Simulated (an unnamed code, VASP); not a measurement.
GaN in VASP and in the unnamed code

INCAR

```
SYSTEM = GaN
ALGO = Normal
EDIFF = 1E-6
ENCUT = 520
ISIF = 2
ISMEAR = 0
LASPH = .TRUE.
LCHARG = .TRUE.
LELF = .TRUE.
LREAL = .FALSE.
LVHAR = .TRUE.
LWAVE = .FALSE.
NBANDS = 46
NELM = 100
PREC = Accurate
SIGMA = 0.05
```

Contents of KPOINTS:

```
k-points
0
G
  8 6 6
  0 0 0
```

Contents of POSCAR:

```
GaN
1.0
   -3.1515767111      0.0000000000      0.0000000000
    0.0000000000      0.0000000000     -5.1382481593
    0.0000000000     -5.4586909876      0.0000000000
Ga N
4 4
Direct
    0.5000000000      0.0042591640      0.1666635719
    0.0000000000      0.0042591640      0.6666635719
    0.0000000000      0.5042591640      0.3333364281
    0.5000000000      0.5042591640      0.8333364281
    0.5000000000      0.6065884424      0.1666476341
    0.0000000000      0.6065884424      0.6666476341
    0.0000000000      0.1065884424      0.3333523659
    0.5000000000      0.1065884424      0.8333523659
```

Input for the unnamed code:

```yaml
crystal:
  lattice:
    - [-3.1515767111, 0.0, 0.0]
    - [0.0, 0.0, -5.1382481593]
    - [0.0, -5.4586909876, 0.0]
  atoms:
    - { symbol: Ga, position: [0.5, 0.004259164, 0.1666635719] }
    - { symbol: Ga, position: [0.0, 0.004259164, 0.6666635719] }
    - { symbol: Ga, position: [0.0, 0.504259164, 0.3333364281] }
    - { symbol: Ga, position: [0.5, 0.504259164, 0.8333364281] }
    - { symbol: "N", position: [0.5, 0.6065884424, 0.1666476341] }
    - { symbol: "N", position: [0.0, 0.6065884424, 0.6666476341] }
    - { symbol: "N", position: [0.0, 0.1065884424, 0.3333523659] }
    - { symbol: "N", position: [0.5, 0.1065884424, 0.8333523659] }
basis:
  ecutwfc: 520.0
kpoints:
  mp_grid: { grid: [8, 6, 6] }
hamiltonian:
  xc: lda
  pseudopotentials: { kind: paw, paw: { folder: soft_1 } }
scf:
  occupations: { method: gaussian, width: 0.05 }
output:
  forces: true
  stress: true
  eigenvalues: true
```

Change from the starting cell: mode 11 frozen in at +0.000 Å and mode 13 at +0.091 Å (largest displacements).

Alike in both runs: task single point; functional LDA; k mesh 8 × 6 × 6; occupations gaussian, width 0.05 eV; no spin polarisation.

|  | VASP | unnamed code |
| --- | --- | --- |
| version | VASP 6.6.1 | unnamed code |
| potentials or method | VASP PAW LDA potentials, release 64 (Ga_d, N), cutoff 520 eV | scalar-relativistic, plane waves, PAW |
| valence electrons in the cell | 72 | 72 |

VASP gave:

```
gap on the k mesh at the Fermi level (eV)                     : 2.04
least direct gap on the mesh (eV)                             : 2.04
pressure (GPa)                                                : 2.4
traceless stress, the component that is largest in VASP (GPa) : -7.02
rms of the force components (eV/Å)                            : 0.586
```

What did the unnamed code give for the same quantities?

gap on the k mesh at the Fermi level (eV): 2.03; least direct gap on the mesh (eV): 2.03; pressure (GPa): 1.2; traceless stress, the component that is largest in VASP (GPa): -6.65; rms of the force components (eV/Å): 0.574.

LDA's correlation is that of Perdew and Zunger in VASP and of Perdew and Wang (1992) in the unnamed code. Atom by atom the forces differ by 0.012 eV/Å (rms over components).

Run times:

- unnamed code: 16 s of wall time on 4 threads of an Arm Neoverse V1, started by `dft run input.yaml --threads 4 --pin off --max-ram 8192MiB --backend cpu --events-out ev --progress --plain --runs-dir out`.

Each run was timed once on a host shared with other jobs, which can slow it. A time includes anything else that the run computed. The unnamed code was a development build. These times show the scale of the cost.
